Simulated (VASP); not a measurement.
SnO: relaxation of the atoms with r2SCAN

Crystal: SnO.

```
Sn O
1.0
     3.81370    0.00000    0.00000
     0.00000    3.81370    0.00000
     0.00000    0.00000    4.88691
Sn O
2 2
Direct
  0.00000 0.50000 0.23537
  0.50000 0.00000 0.76463
  0.50000 0.50000 0.00000
  0.00000 0.00000 0.00000
```

| Quantity | Value |
| --- | --- |
| Program | VASP 6.6.1 |
| Task | relaxation of the atoms |
| Functional | r2SCAN |
| Potentials or basis | VASP PAW PBE potentials, release 64 (Sn_d, O) |
| Cutoff | 520 eV |
| k mesh | 9 × 9 × 7 |
| Occupations | fermi-dirac, width 0.01 eV |
| Spin | no spin polarisation |
| Dipole correction | no |
| Further INCAR settings | ALGO = Normal; EDIFF = 1e-06; IBRION = 2; EDIFFG = -0.02; NSW = 80 |

The pressure after relaxing is 0.1 GPa. The largest force after relaxing is 0.015 eV/Å. The band gap on the k mesh is 0.42 eV (least direct gap 2.34 eV).

Forces on the atoms (eV/Å):
```
Sn   0.000  0.000  0.015
Sn   0.000  0.000 -0.015
O    0.000  0.000  0.000
O    0.000  0.000  0.000
```

Stress tensor (GPa, compression positive):
```
0.06 0.00 0.00
0.00 0.06 0.00
0.00 0.00 0.19
```

Final structure:
```yaml
crystal:
  lattice:
    - [3.81370, 0.00000, 0.00000]
    - [0.00000, 3.81370, 0.00000]
    - [0.00000, 0.00000, 4.88691]
  atoms:
    - { symbol: Sn, position: [0.00000, 0.50000, 0.23537] }
    - { symbol: Sn, position: [0.50000, 0.00000, 0.76463] }
    - { symbol: O, position: [0.50000, 0.50000, 0.00000] }
    - { symbol: O, position: [0.00000, 0.00000, 0.00000] }
```

Levels at points of the mesh, in eV from the valence-band top:
| k point | band 18 | band 19 | band 20 | band 21 | band 22 | band 23 |
| --- | --- | --- | --- | --- | --- | --- |
| (0.00, 0.00, 0.00) | -3.54 | -3.54 | 0.00 | 2.37 | 4.52 | 4.93 |

It took 62 s on 2 MPI ranks on Intel(R) Xeon(R) 6975P-C (Granite Rapids), on a shared host, peak memory 0.22 GiB a rank.

Caveat: the relaxation stopped at its first step, so nothing moved; semilocal functionals underestimate gaps, and a narrow one can read as zero; the PAW data sets were made with another functional, which shifts forces and pressure a little; spin-orbit coupling is left out, which moves the levels of the heavy elements. A k mesh can miss the band edges.
